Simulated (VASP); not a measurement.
Here is a VASP 6.6.1 calculation.

INCAR

```
SYSTEM = Ga2PdS2
  PREC = Accurate
  ENCUT = 500
  EDIFF = 1E-6
  ISMEAR = 0
  SIGMA = 0.15
  LREAL = .False.
  LASPH = .True.
  NELM = 120
  ALGO = Normal
  ISIF = 2
  LWAVE = .False.
  LCHARG = .True.
  GGA = PE
  LELF = .True.
  LVHAR = .True.
  NBANDS = 59
  GGA_COMPAT = .False.
```

File KPOINTS:

```
Automatic mesh
0
Gamma
  2 2 2
  0 0 0
```

The input POSCAR:

```
Ga2PdS2
1.0
    0.0000000000      5.2620284674      5.2620284674
    5.2620284674      0.0000000000      5.2620284674
    5.2620284674      5.2620284674      0.0000000000
Ga Pd S
4 2 4
Direct
    0.6250000000      0.6250000000      0.6250000000
    0.6250000000      0.6250000000      0.1250000000
    0.6250000000      0.1250000000      0.6250000000
    0.1250000000      0.6250000000      0.6250000000
    0.7500000000      0.7500000000      0.7500000000
    0.5000000000      0.5000000000      0.5000000000
    0.1250000000      0.1250000000      0.1250000000
    0.1250000000      0.1250000000      0.6250000000
    0.1250000000      0.6250000000      0.1250000000
    0.6250000000      0.1250000000      0.1250000000
```

Potentials or basis: VASP PAW PBE potentials, release 64 (Ga_d, Pd, S).

Command:

```sh
$ cat potpaw_PBE.64/Ga_d/POTCAR potpaw_PBE.64/Pd/POTCAR potpaw_PBE.64/S/POTCAR > POTCAR
$ mpirun -np 1 vasp_std > vasp.out
```

Task: Predict the pressure.

Result: 0.1 GPa.

Task: Predict the band gap on the k mesh.

Result: 0.04 eV (least direct gap 0.27 eV).

Caveat: the k points lie up to 0.52 Å⁻¹ apart. A k mesh can miss the band edges.

The PBE single point behind this (10 atoms in its input) took 79 s of wall time on one MPI rank of Intel Xeon 8481C. The host was shared with other jobs.
